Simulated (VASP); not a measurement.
# Mg3Zn13Si16P32 (P1) in VASP: single point with PBEsol

Aim: the single point of Mg3Zn13Si16P32 with PBEsol.

Everything below comes from runs of VASP 6.6.1. Logs are shortened: lines on timing, memory, paths and dates and some standing lists are left out, and cuts for length are marked.

## Step 1: The cell of the first run

The typed cell holds 64 atoms: a = 10.820 Å, b = 10.813 Å, c = 10.438 Å, α = 90.00°, β = 90.00°, γ = 90.00°.

## Step 2: Single point, PBEsol

The input, INCAR:

```
SYSTEM = Mg3Zn13Si16P32
PREC = Accurate
ENCUT = 520
EDIFF = 1E-7
ISMEAR = -1
SIGMA = 0.05
LREAL = Auto
LASPH = .True.
NELM = 60
ALGO = Normal
ISIF = 2
LWAVE = .False.
LCHARG = .True.
GGA = PS
LELF = .True.
LVHAR = .True.
ISYM = 0
NBANDS = 231
```

The input, KPOINTS:

```
Automatic mesh
0
Gamma
  1 1 1
  0.25 0.25 0.25
```

The input, POSCAR:

```
Mg3Zn13Si16P32
1.0
   10.8196677956     -0.0000558144     -0.0000140816
   -0.0000558472     10.8133069218     -0.0000140814
   -0.0000129623     -0.0000129545     10.4383828481
Zn Mg Si P
13 3 16 32
Direct
    0.9991860000      0.0005940000      0.0011120000
    0.9992060000      0.4990280000      0.0010100000
    0.4987770000      0.5010090000      0.0016200000
    0.0004970000      0.2510050000      0.2505850000
    0.0000260000      0.7489180000      0.2501760000
    0.4982640000      0.2499580000      0.2506500000
    0.5010190000      0.7494480000      0.2504880000
    0.2488590000      0.9981770000      0.7501250000
    0.2496960000      0.5000290000      0.7506300000
    0.7518090000      0.0001930000      0.7504060000
    0.2494400000      0.2496630000      0.5001750000
    0.2493220000      0.7503800000      0.4997510000
    0.7502050000      0.7513120000      0.5002080000
    0.4995630000      0.0006660000      0.9997200000
    0.7479130000      0.4993240000      0.7496220000
    0.7471190000      0.2485590000      0.4987980000
    0.0029870000      0.9975710000      0.5002850000
    0.0050900000      0.5024780000      0.4989520000
    0.4973210000      0.9978960000      0.4999920000
    0.4944180000      0.5036650000      0.4959730000
    0.2477530000      0.9999040000      0.2505660000
    0.2496440000      0.5006280000      0.2480470000
    0.7529900000      0.9981650000      0.2511930000
    0.7496510000      0.5033970000      0.2486510000
    0.2472130000      0.2530330000      0.0007930000
    0.2475620000      0.7478580000      0.0002490000
    0.7521910000      0.2504050000      0.0019910000
    0.7531650000      0.7499490000      0.9986280000
    0.0050150000      0.2483270000      0.7504480000
    0.0025440000      0.7527500000      0.7502810000
    0.4942470000      0.2502150000      0.7502820000
    0.4975480000      0.7507500000      0.7478290000
    0.1316860000      0.1258610000      0.1250750000
    0.1303120000      0.6227370000      0.1240090000
    0.6406550000      0.1295600000      0.1328670000
    0.6335630000      0.6267920000      0.1226060000
    0.1194880000      0.1221220000      0.6247550000
    0.1192870000      0.6269820000      0.6253940000
    0.6081930000      0.1186930000      0.6317090000
    0.6088890000      0.6297000000      0.6174930000
    0.3667780000      0.3749010000      0.1249650000
    0.3600900000      0.8689810000      0.1299150000
    0.8673580000      0.3764080000      0.1260840000
    0.8674270000      0.8737780000      0.1247080000
    0.3737660000      0.1163100000      0.3744490000
    0.3709750000      0.6198020000      0.3722660000
    0.8817520000      0.1103830000      0.3715270000
    0.8748390000      0.6174310000      0.3761860000
    0.1265050000      0.3833940000      0.3737870000
    0.1252910000      0.8808270000      0.3750240000
    0.6180670000      0.3911890000      0.3691090000
    0.6249480000      0.8827250000      0.3749760000
    0.1235380000      0.3689230000      0.8759830000
    0.1253910000      0.8685900000      0.8763060000
    0.6179400000      0.3596900000      0.8810880000
    0.6302480000      0.8608980000      0.8687680000
    0.3813180000      0.3764610000      0.6230170000
    0.3791530000      0.8746340000      0.6247290000
    0.8967180000      0.3745580000      0.6239760000
    0.8833380000      0.8753250000      0.6248880000
    0.3649490000      0.1386050000      0.8708930000
    0.3745390000      0.6327540000      0.8750700000
    0.8756180000      0.1335440000      0.8744470000
    0.8823770000      0.6372970000      0.8787190000
```

Potentials or basis: VASP PAW PBE potentials, release 64 (Zn, Mg, Si, P).

Started as:

```console
$ cat potpaw_PBE.64/Zn/POTCAR potpaw_PBE.64/Mg/POTCAR potpaw_PBE.64/Si/POTCAR potpaw_PBE.64/P/POTCAR > POTCAR
$ mpirun -np 1 vasp_std > vasp.out
```

OUTCAR:

```text
SYSTEM = Mg3Zn13Si16P32
   PREC = Accurate
   ENCUT = 520
   EDIFF = 1E-7
   ISMEAR = -1
   LREAL = Auto
   LASPH = .True.
   NELM = 60
   ISIF = 2
   GGA = PS
   ISYM = 0

 ion  position               nearest neighbor table
   1  0.999  0.001  0.001-  33 2.36  44 2.36  54 2.37  63 2.37
   2  0.999  0.499  0.001-  34 2.33  64 2.34  53 2.34  43 2.34
   3  0.499  0.501  0.002-  41 2.36  36 2.36  55 2.36  62 2.36
   4  0.000  0.251  0.251-  47 2.36  49 2.36  33 2.36  43 2.37
   5  0.000  0.749  0.250-  50 2.36  34 2.36  48 2.36  44 2.37
   6  0.498  0.250  0.251-  51 2.35  41 2.36  45 2.36  35 2.36
[... 56 lines left out ...]
  63  0.876  0.134  0.874-  27 2.27  29 2.28  10 2.36   1 2.37
  64  0.882  0.637  0.879-  28 2.24  30 2.25   2 2.34  15 2.48

IMPORTANT INFORMATION: All symmetrisations will be switched off!
NOSYMM: (Re-)initialisation of all symmetry stuff for point group C_1.

----------------------------------------------------------------------------------------

                                     Primitive cell

  volume of cell :    1221.2531

  direct lattice vectors                    reciprocal lattice vectors
    10.819667796 -0.000055814 -0.000014082     0.092424279  0.000000477  0.000000115
    -0.000055847 10.813306922 -0.000014081     0.000000477  0.092478648  0.000000115
    -0.000012962 -0.000012954 10.438382848     0.000000125  0.000000125  0.095800280

  length of vectors
    10.819667796 10.813306922 10.438382848     0.092424279  0.092478648  0.095800280

  position of ions in fractional coordinates (direct lattice)
     0.999186000  0.000594000  0.001112000
     0.999206000  0.499028000  0.001010000
     0.498777000  0.501009000  0.001620000
     0.000497000  0.251005000  0.250585000
     0.000026000  0.748918000  0.250176000
     0.498264000  0.249958000  0.250650000
[... 56 lines left out ...]
     0.875618000  0.133544000  0.874447000
     0.882377000  0.637297000  0.878719000

  ion indices of the primitive-cell ions
   primitive index   ion index
                 1           1
                 2           2
                 3           3
                 4           4
                 5           5
                 6           6
[... 56 lines left out ...]
                63          63
                64          64

----------------------------------------------------------------------------------------

 KPOINTS: Automatic mesh

Automatic generation of k-mesh.
 Grid dimensions read from file:
 generate k-points for:    1    1    1

 Generating k-lattice:

  Cartesian coordinates                     Fractional coordinates (reciprocal lattice)
     0.092424279  0.000000477  0.000000115     1.000000000 -0.000000000  0.000000000
     0.000000477  0.092478648  0.000000115    -0.000000000  1.000000000  0.000000000
     0.000000125  0.000000125  0.095800280     0.000000000  0.000000000  1.000000000

  Length of vectors
     0.092424279  0.092478648  0.095800280

  Shift w.r.t. Gamma in fractional coordinates (k-lattice)
     0.250000000  0.250000000  0.250000000

 Subroutine IBZKPT returns following result:
 ===========================================

 Found      2 irreducible k-points:

 Following reciprocal coordinates:
            Coordinates               Weight
  0.250000  0.250000  0.250000      2.000000
 -0.250000 -0.250000  0.250000      2.000000
   k-points           NKPTS =      2   k-points in BZ     NKDIM =      2   number of bands    NBANDS=    231
   number of dos      NEDOS =    301   number of ions     NIONS =     64
   total plane-waves  NPLWV = 512000
   dimension x,y,z NGX =    80 NGY =   80 NGZ =   80
   dimension x,y,z NGXF=   160 NGYF=  160 NGZF=  160
   ions per type =              13   3  16  32
   NGX,Y,Z   is equivalent  to a cutoff of  12.29, 12.30, 12.74 a.u.
   NGXF,Y,Z  is equivalent  to a cutoff of  24.58, 24.60, 25.48 a.u.
 SYSTEM =  Mg3Zn13Si16P32
   PREC   = accura    normal or accurate (medium, high low for compatibility)
   ISTART =      0    job   : 0-new  1-cont  2-samecut
   ICHARG =      2    charge: 1-file 2-atom 10-const
   ISPIN  =      1    spin polarized calculation?
   LNONCOLLINEAR =      F non collinear calculations
   LSORBIT =      F    spin-orbit coupling
   LASPH  =      T    aspherical Exc in radial PAW
   ENCUT  =  520.0 eV  38.22 Ry    6.18 a.u.  20.12 20.11 19.41*2*pi/ulx,y,z
   NELM   =     60;   NELMIN=  2; NELMDL= -5     # of ELM steps
   EDIFF  = 0.1E-06   stopping-criterion for ELM
   LREAL  =      T    real-space projection
   EDIFFG = 0.1E-05   stopping-criterion for IOM
   NSW    =      0    number of steps for IOM
   IBRION =     -1    ionic relax: 0-MD 1-quasi-New 2-CG
   NFREE  =      0    steps in history (QN), initial steepest desc. (CG)
   ISIF   =      2    stress and relaxation
   ISYM   =      0    0-nonsym 1-usesym 2-fastsym
   POTIM  = 0.5000    time-step for ionic-motion
   TEBEG  =    0.0;   TEEND  =   0.0 temperature during run
   PSTRESS=    0.0 pullay stress
   NELECT =     386.0000    total number of electrons
   NUPDOWN=      -1.0000    fix difference up-down
   EMIN   =  10.00;   EMAX   =-10.00  energy-range for DOS
   EFERMI =   0.00;   METHOD = LEGACY
   ISMEAR =    -1;   SIGMA  =   0.05  broadening in eV -4-tet -1-fermi 0-gaus
   EFERMI_NEDOS =   21; number of points for ismear=-14 and -15
   IALGO  =     38    algorithm
   IMIX   =      4    mixing-type and parameters
     AMIX     =   0.40;   BMIX     =  1.00
     AMIX_MAG =   1.60;   BMIX_MAG =  1.00
  volume/ion in A,a.u.               =      19.08       128.77
  Fermi-wavevector in a.u.,A,eV,Ry     =   1.115155  2.107338 16.919817  1.243571
  Thomas-Fermi vector in A             =   2.251757
   LORBIT       =      0    0 simple, 1 ext, 2 COOP (PROOUT), +10 PAW based schemes
   GGA     = PS    functional components
   LHFCALC =     F    Hartree Fock is set to
   AEXX    =    0.0000 exact exchange contribution
   IVDW    =     0    specifies the selected vdW correction
   LEPSILON=     F    determine dielectric tensor
   LRPA    =     F    only Hartree local field effects (RPA)
 non-spin polarized calculation
  energy-cutoff  :      520.00
  volume of cell :     1221.25
 maximum number of plane-waves:     32868
   NGX = 41   NGY = 41   NGZ = 39

 number of electron     386.0000072 magnetization

 Free energy of the ion-electron system (eV)
  ---------------------------------------------------
  ext. energy  EPLUGINS =         0.00000000
  ---------------------------------------------------
  free energy    TOTEN  =      -323.00577327 eV

  energy without entropy =     -323.00577320  energy(sigma->0) =     -323.00577324

 E-fermi :   5.2034     XC(G=0):  -9.8622

 val. band max:        4.3088246189   @ k =   0.2500   0.2500   0.2500
 cond. band min:       6.1187667858   @ k =   0.2500   0.2500   0.2500
 fundamental gap:      1.8099421669
 Fermi energy:         5.2034374353

 k-point     1 :       0.2500    0.2500    0.2500
  band No.  band energies     occupation
      1      -8.2781      2.00000
      2      -7.9101      2.00000
      3      -7.8743      2.00000
      4      -7.7848      2.00000
      5      -7.5667      2.00000
      6      -7.5534      2.00000
[... 197 lines left out ...]
    204       6.9935      0.00000
    205       7.0168      0.00000

 k-point     2 :      -0.2500   -0.2500    0.2500
  band No.  band energies     occupation
      1      -8.2786      2.00000
      2      -7.9098      2.00000
      3      -7.8739      2.00000
      4      -7.7825      2.00000
      5      -7.5667      2.00000
      6      -7.5557      2.00000
[... 197 lines left out ...]
    204       6.9818      0.00000
    205       7.0288      0.00000
 [bands above 205 left out]

------------------------ aborting loop because EDIFF is reached ----------------------------------------

  FORCE on cell =-STRESS in cart. coord.  units (eV):
  Direction    XX          YY          ZZ          XY          YZ          ZX
  --------------------------------------------------------------------------------------
  -------------------------------------------------------------------------------------
  Total        0.9013249      0.9134944      0.8702639     -5.0139904      0.2633773      0.5940768
  in kB        1.1824595      1.1984248      1.1417101     -6.5779172      0.3455280      0.7793768
  external PRESSURE =       1.1741982 kB  Pullay stress =       0.0000000 kB

 VOLUME and BASIS-vectors are now :
 -----------------------------------------------------------------------------
  energy-cutoff  :      520.00
  volume of cell :     1221.25
      direct lattice vectors                 reciprocal lattice vectors
    10.819667796 -0.000055814 -0.000014082     0.092424279  0.000000477  0.000000115
    -0.000055847 10.813306922 -0.000014081     0.000000477  0.092478648  0.000000115
    -0.000012962 -0.000012954 10.438382848     0.000000125  0.000000125  0.095800280

 POSITION                                       TOTAL-FORCE (eV/Angst)
 -----------------------------------------------------------------------------------
     10.81086      0.00637      0.01159         0.000717     -0.010644     -0.002997
     10.81105      5.39609      0.01052         0.002377     -0.021187      0.003156
      5.39657      5.41754      0.01690         0.000071     -0.013125      0.000751
      0.00536      2.71419      2.61570        -0.006273      0.005446     -0.006015
      0.00024      8.09828      2.61142        -0.013054     -0.000312      0.002978
      5.39103      2.70284      2.61637        -0.012080      0.000393      0.000596
[... 56 lines left out ...]
      9.47388      1.44399      9.12780         0.051887      0.038755     -0.002877
      9.54698      6.89123      9.17238        -0.003208      0.017025     -0.019291
 -----------------------------------------------------------------------------------
    total drift:                               -0.005957      0.015513     -0.005955

  FREE ENERGIE OF THE ION-ELECTRON SYSTEM (eV)
  ---------------------------------------------------
  free  energy   TOTEN  =      -323.0057732684 eV

  energy  without entropy=     -323.0057732034  energy(sigma->0) =     -323.00577324
```

Wall time 29 min (1 thread of Intel Xeon Platinum 8375C at 2.90GHz (Ice Lake), shared host); peak memory 1.2 GiB.

What came out:

```
Free energy            : -323.0058 eV
Pressure               : 0.1 GPa
Largest force          : 0.091 eV/Å
Band gap on the k mesh : 1.81 eV
```

Forces in eV/Å, atoms in the order of the input:
```
Zn   0.001 -0.011 -0.003
Zn   0.002 -0.021  0.003
Zn   0.000 -0.013  0.001
Zn  -0.006  0.005 -0.006
Zn  -0.013  0.000  0.003
Zn  -0.012  0.000  0.001
Zn  -0.013 -0.004  0.005
Zn  -0.009  0.006  0.004
Zn  -0.007 -0.001  0.001
Zn  -0.009  0.002 -0.004
Zn   0.002 -0.010 -0.001
Zn   0.003 -0.015 -0.002
Zn   0.005 -0.008  0.000
Mg   0.031  0.031  0.001
Mg   0.030  0.035 -0.001
Mg   0.029  0.034  0.005
Si  -0.068 -0.033  0.002
Si  -0.063 -0.034 -0.018
Si  -0.058 -0.035  0.009
Si  -0.068 -0.047  0.007
Si  -0.045 -0.068 -0.004
Si  -0.046 -0.066  0.007
Si  -0.027 -0.064  0.006
Si  -0.035 -0.073 -0.015
Si  -0.066 -0.035  0.007
Si  -0.059 -0.034  0.003
Si  -0.075 -0.041 -0.012
Si  -0.072 -0.056  0.000
Si  -0.050 -0.066  0.001
Si  -0.041 -0.062 -0.016
Si  -0.029 -0.066  0.002
Si  -0.028 -0.071  0.009
P    0.035  0.041 -0.002
P    0.047  0.040  0.004
P    0.005  0.015 -0.036
P    0.049  0.042 -0.014
P    0.009  0.031  0.001
P    0.009  0.040  0.009
P   -0.005  0.021  0.009
P    0.005  0.021  0.024
P    0.011  0.020 -0.003
P   -0.006  0.019  0.021
P    0.015  0.048  0.003
P    0.004  0.051  0.016
P    0.037  0.013  0.010
P    0.026  0.014 -0.002
P    0.019 -0.007  0.022
P    0.039  0.011  0.010
P    0.039  0.044 -0.013
P    0.037  0.042 -0.016
P    0.032  0.017  0.009
P    0.038  0.047 -0.009
P    0.031  0.013  0.012
P    0.037  0.013  0.002
P    0.020 -0.006  0.022
P    0.014 -0.005  0.004
P    0.039  0.052 -0.013
P    0.045  0.041  0.005
P   -0.008  0.001 -0.028
P    0.048  0.030 -0.002
P    0.042  0.013 -0.001
P    0.031  0.042 -0.012
P    0.052  0.039 -0.003
P   -0.003  0.017 -0.019
```

Levels at points of the mesh, in eV from the valence-band top:
| k point | band 191 | band 192 | band 193 | band 194 | band 195 | band 196 |
| --- | --- | --- | --- | --- | --- | --- |
| (0.25, 0.25, 0.25) | -0.23 | -0.14 | 0.00 | 1.81 | 1.87 | 1.89 |

Caveat: the PAW data sets were made with another functional, which shifts forces and pressure a little; a shifted mesh leaves out Γ, where band edges can lie. A k mesh can miss the band edges.
